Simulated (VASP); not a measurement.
A run of VASP 6.6.1:

INCAR

```
SYSTEM = AgCl
PREC = Accurate
ENCUT = 520
EDIFF = 1E-7
ISMEAR = -1
SIGMA = 0.05
LREAL = .FALSE.
LASPH = .TRUE.
NELM = 100
ALGO = Normal
ISIF = 2
LWAVE = .FALSE.
LCHARG = .TRUE.
GGA = PE
LELF = .TRUE.
LVHAR = .TRUE.
NBANDS = 26
```

KPOINTS

```
Automatic mesh
0
G
  8 8 7
  0 0 0
```

Contents of POSCAR:

```
AgCl
1.0
    1.8327171557     -5.4431635047      0.0000000000
    1.8327171557      5.4431635047      0.0000000000
    0.0000000000      0.0000000000      3.8439324781
Ag Cl
2 2
Direct
    0.6034446000      0.3965554000      0.2500000000
    0.3965554000      0.6034446000      0.7500000000
    0.1345512700      0.8654487300      0.7500000000
    0.8654487300      0.1345512700      0.2500000000
```

Potentials or basis: VASP PAW PBE potentials, release 64 (Ag, Cl).

Run with:

```console
$ cat potpaw_PBE.64/Ag/POTCAR potpaw_PBE.64/Cl/POTCAR > POTCAR
$ mpirun -np 1 vasp_std > vasp.out
```

Hardware: 1 thread of Intel(R) Xeon(R) 6975P-C (Granite Rapids), on a shared host.

Problem. Estimate the wall time of this run.

Solution. Wall time 81 s on 1 thread of Intel(R) Xeon(R) 6975P-C (Granite Rapids), with other jobs on the host, peak memory 0.33 GiB. Counts: scf iterations 14, k points 84.
